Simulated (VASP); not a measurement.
# TeWSe in VASP: single point with PBEsol+D4

Aim: the single point of TeWSe with PBEsol+D4.

Program: VASP 6.6.1. These are calculated values, not measurements. Logs are shortened: lines on timing, memory, paths and dates and some standing lists are left out, and cuts for length are marked.

## (1) The cell of the first run

The cell holds a slab with vacuum, 3 atoms: a = 3.303 Å, b = 3.303 Å, c = 25.040 Å, α = 90.00°, β = 90.00°, γ = 120.00°.

## (2) Single point, PBEsol+D4

INCAR reads:

```
SYSTEM = TeWSe
PREC     = Accurate       ! precision mode
ENCUT    = 400            ! plane-wave cutoff, eV
EDIFF    = 1E-6           ! SCF threshold, eV
ISMEAR   = 0              ! smearing method
SIGMA    = 0.04           ! smearing width, eV
LREAL    = .False.        ! projectors in reciprocal space
LASPH    = .True.         ! aspherical terms in the spheres
NELM     = 120            ! most SCF steps
ALGO     = Normal         ! electronic algorithm
ISIF     = 2              ! what is computed and relaxed
LWAVE    = .False.        ! write WAVECAR
LCHARG   = .True.         ! write CHGCAR
LDIPOL   = .True.       
IDIPOL   = 3            
DIPOL    = 0.5 0.5 0.625
GGA      = PS             ! functional
IVDW     = 13             ! dispersion correction
LELF     = .True.         ! ELF
LVHAR    = .True.       
LVACPOTAV= .True.       
NBANDS   = 20             ! bands
GGA_COMPAT= .False.      
NELMDL   = -8
```

KPOINTS reads:

```
regular mesh
0
Gamma
  12 12 1
  0 0 0
```

POSCAR reads:

```
TeWSe
1.0
    3.3033699447      0.0000000000      0.0000000000
   -1.6516849724      2.8608022902      0.0000000000
    0.0000000000      0.0000000000     25.0400000000
Se W Te
1 1 1
Direct
    0.3333333333      0.6666666667      0.5555641081
    0.6666666667      0.3333333333      0.6213160221
    0.3333333333      0.6666666667      0.6970726400
```

Potentials or basis: VASP PAW PBE potentials, release 64 (Se, W_sv, Te).

Started as:

```
> cat potpaw_PBE.64/Se/POTCAR potpaw_PBE.64/W_sv/POTCAR potpaw_PBE.64/Te/POTCAR > POTCAR
> mpirun -np 1 vasp_std > vasp.out
```

OUTCAR:

```text
SYSTEM = TeWSe
   PREC = Accurate
   ENCUT = 400
   EDIFF = 1E-6
   ISMEAR = 0
   LREAL = .False.
   LASPH = .True.
   NELM = 120
   ISIF = 2
   GGA = PS
   IVDW = 13
   NELMDL = -8

 ion  position               nearest neighbor table
   1  0.333  0.667  0.556-   2 2.52   2 2.52   2 2.52
   2  0.667  0.333  0.621-   1 2.52   1 2.52   1 2.52   3 2.69   3 2.69   3 2.69
   3  0.333  0.667  0.697-   2 2.69   2 2.69   2 2.69

  LATTYP: Found a hexagonal cell.
 ALAT       =     3.3033699447
 C/A-ratio  =     7.5801379861

  Lattice vectors:

 A1 = (   3.3033699447,   0.0000000000,   0.0000000000)
 A2 = (  -1.6516849724,   2.8608022902,   0.0000000000)
 A3 = (   0.0000000000,   0.0000000000,  25.0400000000)

Analysis of symmetry for initial positions (statically):
=====================================================================
 Subroutine PRICEL returns:
 Original cell was already a primitive cell.

 Routine SETGRP: Setting up the symmetry group for a
 hexagonal supercell.

 Subroutine GETGRP returns: Found  6 space group operations
 (whereof  6 operations were pure point group operations)
 out of a pool of 24 trial point group operations.

The static configuration has the point symmetry C_3v.

Analysis of symmetry for dynamics (positions and initial velocities):
=====================================================================
 Subroutine PRICEL returns:
 Original cell was already a primitive cell.

 Routine SETGRP: Setting up the symmetry group for a
 hexagonal supercell.

 Subroutine GETGRP returns: Found  6 space group operations
 (whereof  6 operations were pure point group operations)
 out of a pool of 24 trial point group operations.

The dynamic configuration has the point symmetry C_3v.

 Subroutine INISYM returns: Found  6 space group operations
 (whereof  6 operations are pure point group operations),
 and found     1 'primitive' translations

----------------------------------------------------------------------------------------

                                     Primitive cell

  volume of cell :     236.6352

  direct lattice vectors                    reciprocal lattice vectors
     3.303369945  0.000000000  0.000000000     0.302721166  0.174776146  0.000000000
    -1.651684972  2.860802290  0.000000000     0.000000000  0.349552293  0.000000000
     0.000000000  0.000000000 25.040000000     0.000000000  0.000000000  0.039936102

  length of vectors
     3.303369945  3.303369945 25.040000000     0.349552293  0.349552293  0.039936102
[... 81 lines left out ...]
   IBRION =     -1    ionic relax: 0-MD 1-quasi-New 2-CG
   NFREE  =      0    steps in history (QN), initial steepest desc. (CG)
   ISIF   =      2    stress and relaxation
   ISYM   =      2    0-nonsym 1-usesym 2-fastsym
   POTIM  = 0.5000    time-step for ionic-motion
   TEBEG  =    0.0;   TEEND  =   0.0 temperature during run
   PSTRESS=    0.0 pullay stress
   NELECT =      26.0000    total number of electrons
   NUPDOWN=      -1.0000    fix difference up-down
   EMIN   =  10.00;   EMAX   =-10.00  energy-range for DOS
   EFERMI =   0.00;   METHOD = LEGACY
   ISMEAR =     0;   SIGMA  =   0.04  broadening in eV -4-tet -1-fermi 0-gaus
   EFERMI_NEDOS =   21; number of points for ismear=-14 and -15
   IALGO  =     38    algorithm
   IMIX   =      4    mixing-type and parameters
     AMIX     =   0.40;   BMIX     =  1.00
     AMIX_MAG =   1.60;   BMIX_MAG =  1.00
  volume/ion in A,a.u.               =      78.88       532.30
  Fermi-wavevector in a.u.,A,eV,Ry     =   0.784102  1.481739  8.365089  0.614817
  Thomas-Fermi vector in A             =   1.888167
   LORBIT       =      0    0 simple, 1 ext, 2 COOP (PROOUT), +10 PAW based schemes
   GGA     = PS    functional components
   LHFCALC =     F    Hartree Fock is set to
   AEXX    =    0.0000 exact exchange contribution
   IVDW    =    13    specifies the selected vdW correction
   LEPSILON=     F    determine dielectric tensor
   LRPA    =     F    only Hartree local field effects (RPA)
 non-spin polarized calculation
 Gauss-broadening in eV      SIGMA  =   0.04
  energy-cutoff  :      400.00
  volume of cell :      236.64
 maximum number of plane-waves:      4353
 NGX is ok and might be reduce to    24
   NGX = 11   NGY = 11   NGZ = 81

 dipolmoment           0.000000      0.000000      0.000002 electrons x Angstroem

 number of electron      25.9999997 magnetization

 dipolmoment           0.000000      0.000000     -0.035973 electrons x Angstroem

 Free energy of the ion-electron system (eV)
  ---------------------------------------------------
  ext. energy  EPLUGINS =         0.00000000
  ---------------------------------------------------
  free energy    TOTEN  =       -22.00004592 eV

  energy without entropy =      -22.00004592  energy(sigma->0) =      -22.00004592

 E-fermi :  -1.2273     XC(G=0):  -3.4219

 val. band max:       -1.5706394967   @ k =   0.3333   0.3333   0.0000
 cond. band min:      -0.1160526023   @ k =   0.1667   0.1667   0.0000
 fundamental gap:      1.4545868944
 Fermi energy:        -1.2272765293

 k-point     1 :       0.0000    0.0000    0.0000
  band No.  band energies     occupation
      1     -75.2811      2.00000
      2     -39.5942      2.00000
      3     -39.4006      2.00000
      4     -39.4006      2.00000
      5     -15.9415      2.00000
      6     -14.5367      2.00000
[... 426 lines left out ...]
     19       4.5413      0.00000
     20       6.6142      0.00000

------------------------ aborting loop because EDIFF is reached ----------------------------------------

  DFT-D4 for vdW energy calculation

  Edisp (eV):   -0.66011

  FORCE on cell =-STRESS in cart. coord.  units (eV):
  Direction    XX          YY          ZZ          XY          YZ          ZX
  --------------------------------------------------------------------------------------
  -------------------------------------------------------------------------------------
  Total       1.48800     1.48800     0.19420    -0.00000     0.00000    -0.00000
  in kB      10.07476    10.07476     1.31486    -0.00000     0.00000    -0.00000
  external pressure =        7.15 kB  Pullay stress =        0.00 kB

 VOLUME and BASIS-vectors are now :
 -----------------------------------------------------------------------------
  energy-cutoff  :      400.00
  volume of cell :      236.64
      direct lattice vectors                 reciprocal lattice vectors
     3.303369945  0.000000000  0.000000000     0.302721166  0.174776146  0.000000000
    -1.651684972  2.860802290  0.000000000     0.000000000  0.349552293  0.000000000
     0.000000000  0.000000000 25.040000000     0.000000000  0.000000000  0.039936102

 POSITION                                       TOTAL-FORCE (eV/Angst)
 -----------------------------------------------------------------------------------
     -0.00000      1.90720     13.91133         0.000000      0.000000     -0.050849
      1.65168      0.95360     15.55775         0.000000     -0.000000     -0.015592
     -0.00000      1.90720     17.45470        -0.000000      0.000000      0.066440
 -----------------------------------------------------------------------------------
    total drift:                               -0.000000      0.000000     -0.000147

  FREE ENERGIE OF THE ION-ELECTRON SYSTEM (eV)
  ---------------------------------------------------
  free  energy   TOTEN  =       -22.6601523175 eV

  energy  without entropy=      -22.6601523175  energy(sigma->0) =      -22.66015232

 vacuum level on the upper side and lower side of the slab         3.031         3.719
```

OSZICAR:

```text
N       E                     dE             d eps       ncg     rms          rms(c)
DAV:   1     0.149798594635E+03    0.14980E+03   -0.11865E+04   912   0.823E+02
DAV:   2    -0.101876113201E+02   -0.15999E+03   -0.15643E+03  1012   0.202E+02
DAV:   3    -0.226079405022E+02   -0.12420E+02   -0.12330E+02  1052   0.559E+01
[... 18 lines left out ...]
DAV:  22    -0.220000182919E+02   -0.12127E-04   -0.40662E-07   764   0.369E-03    0.467E-03
DAV:  23    -0.220000373097E+02   -0.19018E-04   -0.58421E-07   800   0.372E-03    0.188E-03
DAV:  24    -0.220000424041E+02   -0.50944E-05   -0.65368E-08   716   0.111E-03    0.189E-03
DAV:  25    -0.220000451904E+02   -0.27862E-05   -0.55063E-08   732   0.748E-04    0.996E-04
DAV:  26    -0.220000459151E+02   -0.72472E-06   -0.17709E-08   620   0.615E-04
   1 F= -.22660152E+02 E0= -.22660152E+02  d E =-.312310E-35
```

Run time: 97 s. Hardware: 1 thread of Intel Xeon 8481C, shared host; peak memory 0.34 GiB.

What came out:

- Free energy: -22.6602 eV
- Largest force: 0.066 eV/Å
- Band gap on the k mesh: 1.45 eV (least direct gap 1.81 eV)
- Dispersion energy per atom: -0.220 eV

Forces in eV/Å, atoms in the order of the input:
```
Se   0.000  0.000 -0.051
W    0.000  0.000 -0.016
Te   0.000  0.000  0.066
```

Caveat: the PAW data sets were made with another functional, which shifts forces and pressure a little; spin-orbit coupling is left out, which moves the levels of the heavy elements.
